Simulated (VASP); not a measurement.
Write the native input for VASP 6.6.1 that does the following.

| Quantity | Value |
| --- | --- |
| Task | single point |
| Functional | PBE |
| Potentials or basis | VASP PAW PBE potentials, release 64 (Fe) |
| Cutoff | 600 eV |
| k mesh | 8 × 8 × 8 |
| Occupations | fermi-dirac, width 0.05 eV |
| Spin | collinear spin, ferromagnetic start |
| Starting moments | [2.2] μB |
| Dipole correction | no |
| Further INCAR settings | ALGO = Normal; EDIFF = 1e-06; NBANDS = 14 |

The structure of Fe lies in POSCAR:

```
Fe
1.0
   -1.4150000000      1.4150000000      1.4150000000
    1.4150000000     -1.4150000000      1.4150000000
    1.4150000000      1.4150000000     -1.4150000000
Fe
1
Direct
    0.0000000000      0.0000000000      0.0000000000
```

The input as run:

INCAR

```
PREC     = Accurate       # precision mode
ENCUT    = 600            # plane-wave cutoff, eV
EDIFF    = 1E-6           # SCF threshold, eV
ISMEAR   = -1             # smearing method
SIGMA    = 0.05           # smearing width, eV
LREAL    = F              # projectors in reciprocal space
LASPH    = T              # aspherical terms in the spheres
NELM     = 200            # most SCF steps
ALGO     = Normal         # electronic algorithm
ISIF     = 2              # what is computed and relaxed
LWAVE    = F              # write WAVECAR
LCHARG   = T              # write CHGCAR
ISPIN    = 2              # spin polarisation
MAGMOM   = 2.2            # initial moments
LORBIT   = 11             # projections on sites
LMAXMIX  = 4              # l up to which the mixer works
GGA      = PE             # functional
LELF     = T              # ELF
LVHAR    = T            
NBANDS   = 14             # bands
GGA_COMPAT= F
```

KPOINTS

```
regular mesh
0
Gamma
  8 8 8
```

Potentials or basis: VASP PAW PBE potentials, release 64 (Fe).

The run is started by

```console
$ cat potpaw_PBE.64/Fe/POTCAR > POTCAR
$ mpirun -np 1 vasp_std > vasp.out
```

Results of the run:

| Quantity | Value |
| --- | --- |
| Pressure | -1.4 GPa |
| Net moment | 2.08 μB per cell |
| Site moments | Fe +2.08 μB |
| Valence electrons inside the program's atomic spheres | Fe 7.27 |

Caveat: the k points lie up to 0.39 Å⁻¹ apart.

Wall time 14 s on 1 thread of Intel Xeon 8481C (shared host), peak memory 0.14 GiB.
